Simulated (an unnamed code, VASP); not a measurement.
## One calculation of TiCo3, two programs

```
Ti Co
1.0
     3.02021    0.00000    0.00000
     0.00000    3.02021    0.00000
     0.00000    0.00000    5.29938
Ti Co
1 3
Direct
  0.00000 0.00000 0.50000
  0.50000 0.50000 0.76373
  0.50000 0.50000 0.23627
  0.00000 0.00000 0.00000
```

Alike in both runs: functional PBE; k mesh 6 × 6 × 4; occupations gaussian, width 0.1 eV; collinear spin.

The unnamed code relaxed the structure, and its values are those at the end. VASP's run is a single point on that final structure, the one shown.

```csv
,VASP,unnamed code
version,VASP 6.6.1,unnamed code
potentials or method,"VASP PAW PBE potentials, release 64 (Ti_sv, Co)","scalar-relativistic, plane waves, PAW"
plane-wave cutoff (eV),600,420
valence electrons in the cell,39,63
```

|  | VASP | unnamed code | unnamed code less VASP |
| --- | --- | --- | --- |
| gap on the k mesh at the Fermi level (eV) | none | none | - |
| pressure (GPa) | -0.6 | 0.1 | +0.62 |
| net moment per atom (μB) | 0.85 | 0.86 | +0.004 |
| size of the moment on the site where the two differ most (μB) | 1.68 | 1.72 | +0.043 |

Site moments also hang on the region over which each program counts them. A gap of «none» marks a metal or a gap that the smearing closes. VASP's potentials hold 39 valence electrons a cell and the unnamed code's 63, so a difference there can come from the potentials and not from the codes.

Cost of the runs:

- unnamed code: 105 s of wall time on 1 thread of an Intel Xeon Platinum 8488C (Sapphire Rapids), started by `dft run input.yaml --threads 1 --pin off --max-ram 2560MiB --backend cpu --events-out ev --progress --plain --runs-dir out`.

Each time is that of a single run on a host shared with other jobs, which can slow it. The unnamed code's time covers its whole relaxation, of 12 steps. The unnamed code was a development build.
